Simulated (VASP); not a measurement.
Wanted: the native input for a VASP 6.6.1 run.

| Quantity | Value |
| --- | --- |
| Task | single point |
| Functional | PBE |
| Potentials or basis | VASP PAW PBE potentials, release 64 (Sn_d, Te) |
| Cutoff | 500 eV |
| k mesh | 8 × 8 × 8 |
| Occupations | fermi-dirac, width 0.02 eV |
| Spin | no spin polarisation |
| Dipole correction | no |
| Further INCAR settings | ALGO = Normal; EDIFF = 1e-06; NBANDS = 17 |

The structure of SnTe lies in POSCAR:

```
SnTe
1.0
    0.2268171159      3.2467940156      3.2467940156
    3.2467940156      0.2268171159      3.2467940156
    3.2467940156      3.2467940156      0.2268171159
Sn Te
1 1
Direct
    0.0000000000      0.0000000000      0.0000000000
    0.5000000000      0.5000000000      0.5000000000
```

This cell differs from its parent crystal: epitaxial 111 strain -5.3%.

The input as run:

INCAR

```
SYSTEM = SnTe
PREC = Accurate
ENCUT = 500
EDIFF = 1E-6
ISMEAR = -1
SIGMA = 0.02
LREAL = .False.
LASPH = .True.
NELM = 120
ALGO = Normal
ISIF = 2
LWAVE = .False.
LCHARG = .False.
GGA = PE
NBANDS = 17
GGA_COMPAT = .False.
```

KPOINTS

```
Automatic mesh
0
Gamma
  8 8 8
  0 0 0
```

Potentials or basis: VASP PAW PBE potentials, release 64 (Sn_d, Te).

Run with:

```bash
$ cat potpaw_PBE.64/Sn_d/POTCAR potpaw_PBE.64/Te/POTCAR > POTCAR
$ mpirun -np 1 vasp_std > vasp.out
```

Results of the run:

```json
{
  "Pressure": "2.9 GPa",
  "Band gap on the k mesh": "zero (bands 10 and 11 overlap by 0.70 eV)"
}
```

Caveat: the cell differs from its parent crystal (epitaxial 111 strain -5.3%); semilocal functionals underestimate gaps, and a narrow one can read as zero; spin-orbit coupling is left out, which moves the levels of the heavy elements.

Wall time 71 s on 1 thread of Intel Xeon 8481C, with other jobs on the host, peak memory 0.24 GiB.
